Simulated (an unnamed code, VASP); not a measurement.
**One calculation of Ta, two programs**

Contents of POSCAR:

```
Ta
1.0
   -1.6512800000      1.6512800000      1.8679279360
    1.6512800000     -1.6512800000      1.8679279360
    1.6512800000      1.6512800000     -1.8679279360
Ta
1
Direct
    0.0000000000      0.0000000000      0.0000000000
```

Contents of INCAR.step1:

```
SYSTEM = Ta
PREC = Accurate
ENCUT = 520
ISMEAR = 0
SIGMA = 0.15
LREAL = .False.
LASPH = .True.
NELM = 60
NBANDS = 12
GGA = PE
ALGO = Normal
EDIFF = 1E-4
LWAVE = .True.
LCHARG = .False.
```

Contents of INCAR.step2:

```
SYSTEM = Ta
PREC = Accurate
ENCUT = 520
EDIFF = 1E-6
ISMEAR = 0
SIGMA = 0.15
LREAL = .False.
LASPH = .True.
NELM = 60
ALGO = Normal
ISIF = 2
LWAVE = .False.
LCHARG = .False.
METAGGA = R2SCAN
LMIXTAU = .True.
NBANDS = 12
ISTART = 1
```

The input KPOINTS:

```
Automatic mesh
0
Gamma
  20 20 20
  0 0 0
```

Input for the unnamed code:

```yaml
crystal:
  lattice:
    - [-1.65128, 1.65128, 1.867927936]
    - [1.65128, -1.65128, 1.867927936]
    - [1.65128, 1.65128, -1.867927936]
  atoms:
    - { symbol: Ta, position: [0.0, 0.0, 0.0] }
basis:
  ecutwfc: 500
kpoints:
  mp_grid: { grid: [20, 20, 20] }
hamiltonian:
  xc: r2scan
scf:
  occupations: { method: gaussian, width: 0.15 }
output:
  forces: true
  stress: true
  eigenvalues: true
```

Change from the starting cell: strain +0.1312 x Voigt [0, 0, 1, 0, 0, 0], atoms carried along.

Alike in both runs: task single point; functional r2SCAN; k mesh 20 × 20 × 20; occupations gaussian, width 0.15 eV; no spin polarisation.

```csv
,VASP,unnamed code
version,VASP 6.6.1,unnamed code
potentials or method,"VASP PAW PBE potentials, release 64 (Ta_pv)","scalar-relativistic, plane waves, PAW"
plane-wave cutoff (eV),520,500
valence electrons in the cell,11,13
```

```csv
,VASP,unnamed code,unnamed code less VASP
gap on the k mesh at the Fermi level (eV),none,none,-
pressure (GPa),-18.2,-18.5,-0.35
"traceless stress, the component that is largest in VASP (GPa)",-4.76,-4.78,-0.026
```

VASP's potentials were made for PBE, not for r2SCAN. A gap of «none» marks a metal or a gap that the smearing closes. VASP's potentials hold 11 valence electrons a cell and the unnamed code's 13, so a difference there can come from the potentials and not from the codes.

Spin-orbit coupling is off throughout.
